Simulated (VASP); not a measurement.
Here is a VASP 6.6.1 calculation.

INCAR

```
SYSTEM = Ga3Ir2
PREC = Accurate ; ENCUT = 600
EDIFF = 1E-6 ; ISMEAR = 0
SIGMA = 0.1 ; LREAL = .False.
LASPH = .True. ; NELM = 100
ALGO = Fast ; ISIF = 3
LWAVE = .False. ; LCHARG = .False.
GGA = PE ; IBRION = 2
NSW = 100 ; EDIFFG = -0.01
```

The input KPOINTS:

```
regular mesh
0
Gamma
  8 8 8
  0 0 0
```

File POSCAR:

```
Ga3Ir2
1.0
    4.6883849292      0.0000000000      0.0000000000
    0.0000000000      4.6883849292      0.0000000000
    0.0000000000      0.0000000000      4.6883849292
Ga Ir
3 2
Direct
    0.5000000000      0.0000000000      0.0000000000
    0.0000000000      0.5000000000      0.0000000000
    0.0000000000      0.0000000000      0.5000000000
    0.0000000000      0.0000000000      0.0000000000
    0.5000000000      0.5000000000      0.5000000000
```

Potentials or basis: VASP PAW PBE potentials, release 64 (Ga_d, Ir).

Command:

```console
$ cat potpaw_PBE.64/Ga_d/POTCAR potpaw_PBE.64/Ir/POTCAR > POTCAR
$ mpirun -np 1 vasp_std > vasp.out
```

Task: Estimate the band gap on the k mesh.

Result: Zero (an odd number of electrons rules out a gap without spin polarisation).

Final structure:
```
Ga Ir
1.0
     4.68838    0.00000    0.00000
     0.00000    4.68838    0.00000
     0.00000    0.00000    4.68838
Ga Ir
3 2
Direct
  0.50000 0.00000 0.00000
  0.00000 0.50000 0.00000
  0.00000 0.00000 0.50000
  0.00000 0.00000 0.00000
  0.50000 0.50000 0.50000
```

Caveat: the relaxation stopped at its first step, so nothing moved; spin-orbit coupling is left out, which moves the levels of the heavy elements.

The PBE cell relaxation behind this (5 atoms in its input) took 4 min of wall time on one MPI rank of Intel Xeon Platinum 8375C (Ice Lake). The host was shared with other jobs.
